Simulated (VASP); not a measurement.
# Ba4Er (P-43m) in VASP: relaxation of cell and atoms with PBE

Aim: the relaxation of cell and atoms of Ba4Er with PBE.

Everything below comes from runs of VASP 6.6.1. Logs are shortened: lines on timing, memory, paths and dates and some standing lists are left out, and cuts for length are marked.

### 1 The cell of the first run

Symmetry: P-43m, No. 215, cubic system. Conventional cell: a = 5.733 Å, b = 5.733 Å, c = 5.733 Å, α = 90.00°, β = 90.00°, γ = 90.00°. Ba (site symmetry 3m) has 1 Er at 2.48 Å within 3.3 Å. Er (site symmetry -43m) has 4 Ba at 2.48 Å within 3.3 Å.

The cell was generated, and may not be a known phase.

### 2 Relaxation of cell and atoms, PBE

File INCAR:

```
ALGO = Normal ; EDIFF = 1E-7
EDIFFG = -0.08 ; ENCUT = 500
GGA = PE ; GGA_COMPAT = False
IBRION = 2 ; ISIF = 3
ISMEAR = 0 ; LASPH = True
LCHARG = False ; LMAXMIX = 6
LREAL = False ; LWAVE = False
NELM = 200 ; NELMIN = 4
NSW = 36 ; PREC = Accurate
SIGMA = 0.2
```

File KPOINTS:

```
k-points
0
Gamma
  3 3 3
```

File POSCAR:

```
Ba4Er
1.0
    5.7334109700      0.0000000000      0.0000000000
    0.0000000000      5.7334109700      0.0000000000
    0.0000000000      0.0000000000      5.7334109700
Ba Er
4 1
Direct
    0.2500000000      0.2500000000      0.2500000000
    0.7500000000      0.7500000000      0.2500000000
    0.2500000000      0.7500000000      0.7500000000
    0.7500000000      0.2500000000      0.7500000000
    0.0000000000      0.0000000000      0.0000000000
```

Potentials or basis: VASP PAW PBE potentials, release 64 (Ba_sv, Er_3), 4f in core.

On the command line:

```sh
> cat potpaw_PBE.64/Ba_sv/POTCAR potpaw_PBE.64/Er_3/POTCAR > POTCAR
> mpirun -np 1 vasp_std > vasp.out
```

OUTCAR:

```text
EDIFF = 1E-7
   EDIFFG = -0.08
   ENCUT = 500
   GGA = PE
   IBRION = 2
   ISIF = 3
   ISMEAR = 0
   LASPH = True
   LREAL = False
   NELM = 200
   NELMIN = 4
   NSW = 36
   PREC = Accurate

 ion  position               nearest neighbor table
   1  0.250  0.250  0.250-   5 2.48   3 4.05   4 4.05   2 4.05   3 4.05   4 4.05   2 4.05   3 4.05
                             3 4.05   2 4.05   4 4.05   4 4.05   2 4.05
   2  0.750  0.750  0.250-   5 2.48   3 4.05   4 4.05   1 4.05   3 4.05   4 4.05   1 4.05   4 4.05
                             4 4.05   1 4.05   3 4.05   3 4.05   1 4.05
   3  0.250  0.750  0.750-   5 2.48   2 4.05   4 4.05   1 4.05   1 4.05   2 4.05   1 4.05   4 4.05
                             1 4.05   2 4.05   4 4.05   2 4.05   4 4.05
   4  0.750  0.250  0.750-   5 2.48   2 4.05   3 4.05   1 4.05   1 4.05   2 4.05   2 4.05   3 4.05
                             2 4.05   1 4.05   3 4.05   1 4.05   3 4.05
   5  0.000  0.000  0.000-   1 2.48   2 2.48   3 2.48   4 2.48

  LATTYP: Found a simple cubic cell.
 ALAT       =     5.7334109700

  Lattice vectors:

 A1 = (   5.7334109700,   0.0000000000,   0.0000000000)
 A2 = (   0.0000000000,   5.7334109700,   0.0000000000)
 A3 = (   0.0000000000,   0.0000000000,   5.7334109700)

Analysis of symmetry for initial positions (statically):
=====================================================================
 Subroutine PRICEL returns:
 Original cell was already a primitive cell.

 Routine SETGRP: Setting up the symmetry group for a
 simple cubic supercell.

 Subroutine GETGRP returns: Found 24 space group operations
 (whereof 24 operations were pure point group operations)
 out of a pool of 48 trial point group operations.

The static configuration has the point symmetry T_d .

Analysis of symmetry for dynamics (positions and initial velocities):
=====================================================================
 Subroutine PRICEL returns:
 Original cell was already a primitive cell.

 Routine SETGRP: Setting up the symmetry group for a
 simple cubic supercell.

 Subroutine GETGRP returns: Found 24 space group operations
 (whereof 24 operations were pure point group operations)
 out of a pool of 48 trial point group operations.

The dynamic configuration has the point symmetry T_d .

 Subroutine INISYM returns: Found 24 space group operations
 (whereof 24 operations are pure point group operations),
 and found     1 'primitive' translations

----------------------------------------------------------------------------------------

                                     Primitive cell

  volume of cell :     188.4687

  direct lattice vectors                    reciprocal lattice vectors
     5.733410970  0.000000000  0.000000000     0.174416243  0.000000000  0.000000000
     0.000000000  5.733410970  0.000000000     0.000000000  0.174416243  0.000000000
     0.000000000  0.000000000  5.733410970     0.000000000  0.000000000  0.174416243

  length of vectors
     5.733410970  5.733410970  5.733410970     0.174416243  0.174416243  0.174416243

  position of ions in fractional coordinates (direct lattice)
     0.250000000  0.250000000  0.250000000
     0.750000000  0.750000000  0.250000000
     0.250000000  0.750000000  0.750000000
     0.750000000  0.250000000  0.750000000
     0.000000000  0.000000000  0.000000000

  ion indices of the primitive-cell ions
   primitive index   ion index
                 1           1
                 2           2
                 3           3
                 4           4
                 5           5

----------------------------------------------------------------------------------------

 KPOINTS: k-points

Automatic generation of k-mesh.
 Grid dimensions read from file:
 generate k-points for:    3    3    3

 Generating k-lattice:

  Cartesian coordinates                     Fractional coordinates (reciprocal lattice)
     0.058138748  0.000000000  0.000000000     0.333333333  0.000000000  0.000000000
     0.000000000  0.058138748  0.000000000     0.000000000  0.333333333  0.000000000
     0.000000000  0.000000000  0.058138748     0.000000000  0.000000000  0.333333333

  Length of vectors
     0.058138748  0.058138748  0.058138748

  Shift w.r.t. Gamma in fractional coordinates (k-lattice)
     0.000000000  0.000000000  0.000000000

 Subroutine IBZKPT returns following result:
 ===========================================

 Found      4 irreducible k-points:

 Following reciprocal coordinates:
            Coordinates               Weight
  0.000000  0.000000  0.000000      1.000000
  0.333333  0.000000  0.000000      6.000000
  0.333333  0.333333  0.000000     12.000000
  0.333333  0.333333  0.333333      8.000000
   k-points           NKPTS =      4   k-points in BZ     NKDIM =      4   number of bands    NBANDS=     29
   number of dos      NEDOS =    301   number of ions     NIONS =      5
   total plane-waves  NPLWV =  74088
   dimension x,y,z NGX =    42 NGY =   42 NGZ =   42
   dimension x,y,z NGXF=    84 NGYF=   84 NGZF=   84
   ions per type =               4   1
   NGX,Y,Z   is equivalent  to a cutoff of  12.18, 12.18, 12.18 a.u.
   NGXF,Y,Z  is equivalent  to a cutoff of  24.36, 24.36, 24.36 a.u.
 SYSTEM =  unknown system
   PREC   = accura    normal or accurate (medium, high low for compatibility)
   ISTART =      0    job   : 0-new  1-cont  2-samecut
   ICHARG =      2    charge: 1-file 2-atom 10-const
   ISPIN  =      1    spin polarized calculation?
   LNONCOLLINEAR =      F non collinear calculations
   LSORBIT =      F    spin-orbit coupling
   LASPH  =      T    aspherical Exc in radial PAW
   ENCUT  =  500.0 eV  36.75 Ry    6.06 a.u.  10.45 10.45 10.45*2*pi/ulx,y,z
   NELM   =    200;   NELMIN=  4; NELMDL= -5     # of ELM steps
   EDIFF  = 0.1E-06   stopping-criterion for ELM
   LREAL  =      F    real-space projection
   EDIFFG = -.8E-01   stopping-criterion for IOM
   NSW    =     36    number of steps for IOM
   IBRION =      2    ionic relax: 0-MD 1-quasi-New 2-CG
   NFREE  =      1    steps in history (QN), initial steepest desc. (CG)
   ISIF   =      3    stress and relaxation
   ISYM   =      2    0-nonsym 1-usesym 2-fastsym
   POTIM  = 0.5000    time-step for ionic-motion
   TEBEG  =    0.0;   TEEND  =   0.0 temperature during run
   PSTRESS=    0.0 pullay stress
   NELECT =      49.0000    total number of electrons
   NUPDOWN=      -1.0000    fix difference up-down
   EMIN   =  10.00;   EMAX   =-10.00  energy-range for DOS
   EFERMI =   0.00;   METHOD = LEGACY
   ISMEAR =     0;   SIGMA  =   0.20  broadening in eV -4-tet -1-fermi 0-gaus
   EFERMI_NEDOS =   21; number of points for ismear=-14 and -15
   IALGO  =     38    algorithm
   IMIX   =      4    mixing-type and parameters
     AMIX     =   0.40;   BMIX     =  1.00
     AMIX_MAG =   1.60;   BMIX_MAG =  1.00
  volume/ion in A,a.u.               =      37.69       254.37
  Fermi-wavevector in a.u.,A,eV,Ry     =   1.044866  1.974510 14.854082  1.091744
  Thomas-Fermi vector in A             =   2.179637
   LORBIT       =      0    0 simple, 1 ext, 2 COOP (PROOUT), +10 PAW based schemes
   GGA     = PE    functional components
   LHFCALC =     F    Hartree Fock is set to
   AEXX    =    0.0000 exact exchange contribution
   IVDW    =     0    specifies the selected vdW correction
   LEPSILON=     F    determine dielectric tensor
   LRPA    =     F    only Hartree local field effects (RPA)
 conjugate gradient relaxation of ions
 non-spin polarized calculation
 Gauss-broadening in eV      SIGMA  =   0.20
  energy-cutoff  :      500.00
  volume of cell :      188.47
 maximum number of plane-waves:      4801
 NGX is ok and might be reduce to    42

--------------------------------------- Ionic step        1  -------------------------------------------

 number of electron      49.0000007 magnetization

 Free energy of the ion-electron system (eV)
  ---------------------------------------------------
  ext. energy  EPLUGINS =         0.00000000
  ---------------------------------------------------
  free energy    TOTEN  =        -4.34674656 eV

  energy without entropy =       -4.19107371  energy(sigma->0) =       -4.26891014

 E-fermi :   2.8592     XC(G=0):  -8.9864

 val. band max:        2.8509962613   @ k =   0.3333   0.3333   0.3333
 cond. band min:       3.4324720738   @ k =   0.0000   0.0000   0.0000
 fundamental gap:      0.5814758125
 Fermi energy:         2.8592218198

 k-point     1 :       0.0000    0.0000    0.0000
  band No.  band energies     occupation
      1     -25.3292      2.00000
      2     -25.3292      2.00000
      3     -25.3292      2.00000
      4     -25.1394      2.00000
      5     -21.1875      2.00000
      6     -21.1875      2.00000
[... 21 lines left out ...]
     28       5.4709      0.00000
     29       5.6286      0.00000
[... 350 lines left out ...]
 POSITION                                       TOTAL-FORCE (eV/Angst)
 -----------------------------------------------------------------------------------
      1.89639      1.89639      1.89639         0.071665      0.071665      0.071665
      4.78122      4.78122      1.89639        -0.071665     -0.071665      0.071665
      1.89639      4.78122      4.78122         0.071665     -0.071665     -0.071665
      4.78122      1.89639      4.78122        -0.071665      0.071665     -0.071665
     -0.00000      0.00000      0.00000        -0.000000     -0.000000      0.000000
 -----------------------------------------------------------------------------------
    total drift:                                0.000000      0.000000      0.000000

  FREE ENERGIE OF THE ION-ELECTRON SYSTEM (eV)
  ---------------------------------------------------
  free  energy   TOTEN  =        -9.0135110461 eV

  energy  without entropy=       -8.8393046825  energy(sigma->0) =       -8.92640786

--------------------------------------- Ionic step        8  -------------------------------------------

 number of electron      49.0000003 magnetization

 Free energy of the ion-electron system (eV)
  ---------------------------------------------------
  ext. energy  EPLUGINS =         0.00000000
  ---------------------------------------------------
  free energy    TOTEN  =        -9.01597989 eV

  energy without entropy =       -8.84588183  energy(sigma->0) =       -8.93093086

 E-fermi :   1.4630     XC(G=0):  -7.5198

 val. band max:        1.4180638906   @ k =   0.3333   0.0000   0.0000
 cond. band min:       1.5443008240   @ k =   0.3333   0.3333   0.0000
 fundamental gap:      0.1262369334
 Fermi energy:         1.4629751648

 k-point     1 :       0.0000    0.0000    0.0000
  band No.  band energies     occupation
      1     -27.2650      2.00000
      2     -27.2103      2.00000
      3     -27.2103      2.00000
      4     -27.2103      2.00000
      5     -24.1910      2.00000
      6     -24.1910      2.00000
[... 21 lines left out ...]
     28       2.4271      0.00000
     29       2.6058      0.00000
[... 107 lines left out ...]
 VOLUME and BASIS-vectors are now :
 -----------------------------------------------------------------------------
  energy-cutoff  :      500.00
  volume of cell :      293.07
      direct lattice vectors                 reciprocal lattice vectors
     6.642389726 -0.000000000  0.000000000     0.150548228  0.000000000  0.000000000
    -0.000000000  6.642389726 -0.000000000     0.000000000  0.150548228  0.000000000
    -0.000000000  0.000000000  6.642389726    -0.000000000  0.000000000  0.150548228

 POSITION                                       TOTAL-FORCE (eV/Angst)
 -----------------------------------------------------------------------------------
      1.89548      1.89548      1.89548         0.038053      0.038053      0.038053
      4.74691      4.74691      1.89548        -0.038053     -0.038053      0.038053
      1.89548      4.74691      4.74691         0.038053     -0.038053     -0.038053
      4.74691      1.89548      4.74691        -0.038053      0.038053     -0.038053
      6.64239      0.00000      0.00000         0.000000     -0.000000     -0.000000
 -----------------------------------------------------------------------------------
    total drift:                                0.000000      0.000000     -0.000000

  FREE ENERGIE OF THE ION-ELECTRON SYSTEM (eV)
  ---------------------------------------------------
  free  energy   TOTEN  =        -9.0159798917 eV

  energy  without entropy=       -8.8458818318  energy(sigma->0) =       -8.93093086

 reached required accuracy - stopping structural energy minimisation
```

Wall time 2.1 min (1 thread of AMD EPYC 9R45 (Zen 5), shared host); peak memory 0.24 GiB.

What came out:

* Free energy: -9.0160 eV
* Relaxed volume: 58.61 Å³/atom
* Relaxed cell: a = 6.642 Å, b = 6.642 Å, c = 6.642 Å, α = 90.00°, β = 90.00°, γ = 90.00°
* Space group after relaxing (to 0.1 Å): P-43m (No. 215)
* Energy gained by relaxing: 933.8 meV/atom
* Ionic steps: 8
* Pressure after relaxing: 0.2 GPa
* Band gap on the k mesh: zero (an odd number of electrons rules out a gap without spin polarisation)

Step by step:
| step | energy change (eV) | largest force (eV/Å) | pressure (GPa) | volume (Å³) |
| --- | --- | --- | --- | --- |
| 1 | 0.0000 | 4.7076 | 14.42 | 188.47 |
| 2 | -4.4811 | 0.5885 | 0.20 | 297.01 |
| 3 | -4.5164 | 0.5201 | 0.00 | 304.67 |
| 4 | -4.5491 | 0.3971 | -0.35 | 320.38 |
| 5 | -4.5499 | 0.3751 | -0.41 | 323.51 |
| 6 | -4.5941 | 0.3200 | -0.31 | 316.93 |
| 7 | -4.6668 | 0.1241 | 0.07 | 297.76 |
| 8 | -4.6692 | 0.0659 | 0.18 | 293.07 |

Final structure:
```
Ba Er
1.0
     6.64239    0.00000    0.00000
     0.00000    6.64239    0.00000
     0.00000    0.00000    6.64239
Ba Er
4 1
Direct
  0.28536 0.28536 0.28536
  0.71464 0.71464 0.28536
  0.28536 0.71464 0.71464
  0.71464 0.28536 0.71464
  0.00000 0.00000 0.00000
```

Caveat: the k points lie up to 0.32 Å⁻¹ apart in the final cell, too coarse for converged energies and pressures of a metal; the volume moved by over 15 % at a fixed basis, so the end points are rough; spin-orbit coupling is left out, which moves the levels of the heavy elements; the 4f electrons are frozen in the core, so they carry no moment and show no levels. Spin polarisation is off, so any magnetic state and its effect on volume and gap are missing.

The gap in the log of VASP goes by the Fermi energy; the results here count the filled bands.